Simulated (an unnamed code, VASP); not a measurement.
## TaF3: VASP beside the unnamed code

Contents of INCAR:

```
SYSTEM = TaF3
ALGO     = Normal         ! electronic algorithm
EDIFF    = 1E-6           ! SCF threshold, eV
ENCUT    = 600            ! plane-wave cutoff, eV
GGA      = CA             ! functional
GGA_COMPAT= .FALSE.      
ISIF     = 2              ! what is computed and relaxed
ISMEAR   = -1             ! smearing method
LASPH    = .TRUE.         ! aspherical terms in the spheres
LCHARG   = .FALSE.        ! write CHGCAR
LREAL    = .FALSE.        ! projectors in reciprocal space
LWAVE    = .FALSE.        ! write WAVECAR
NBANDS   = 24             ! bands
NELM     = 120            ! most SCF steps
PREC     = Accurate       ! precision mode
SIGMA    = 0.15           ! smearing width, eV
```

The input KPOINTS:

```
k-points
0
G
  8 8 8
  0 0 0
```

Contents of POSCAR:

```
TaF3
1.0
    4.1388683600      0.0000000000      0.0000000000
    0.0000000000      4.1388683600      0.0000000000
    0.0000000000      0.0000000000      4.1666460000
Ta F
1 3
Direct
    0.0000000000      0.0000000000      0.0000000000
    0.0000000000      0.5000000000      0.0000000000
    0.5000000000      0.0000000000      0.0000000000
    0.0000000000      0.0000000000      0.5000000000
```

Input for the unnamed code:

```yaml
crystal:
  lattice:
    - [4.13886836, 0.0, 0.0]
    - [0.0, 4.13886836, 0.0]
    - [0.0, 0.0, 4.166646]
  atoms:
    - { symbol: Ta, position: [0.0, 0.0, 0.0] }
    - { symbol: F, position: [0.0, 0.5, 0.0] }
    - { symbol: F, position: [0.5, 0.0, 0.0] }
    - { symbol: F, position: [0.0, 0.0, 0.5] }
basis:
  ecutwfc: 489.804952427784
kpoints:
  mp_grid:
    grid: [8, 8, 8]
hamiltonian:
  xc: lda
scf:
  occupations:
    method: fermi_dirac
    width: 0.15
output:
  stress: true
```

Alike in both runs: task single point; functional LDA; k mesh 8 × 8 × 8; occupations fermi-dirac, width 0.15 eV; no spin polarisation.

|  | VASP | unnamed code |
| --- | --- | --- |
| version | VASP 6.6.1 | unnamed code |
| potentials or method | VASP PAW LDA potentials, release 64 (Ta_pv, F), cutoff 600 eV | plane waves, PAW |
| valence electrons in the cell | 32 | 34 |

The unnamed code gave:

* pressure (GPa): -8.4
* traceless stress, the component that is largest in VASP (GPa): -0.90

**Question.** Estimate VASP's values.

**Answer.** Pressure (GPa): -8.3; traceless stress, the component that is largest in VASP (GPa): -0.91.

LDA's correlation is that of Perdew and Zunger in VASP and of Perdew and Wang (1992) in the unnamed code. VASP's potentials hold 32 valence electrons a cell and the unnamed code's 34, so a difference there can come from the potentials and not from the codes.

Neither program's run includes spin-orbit coupling.
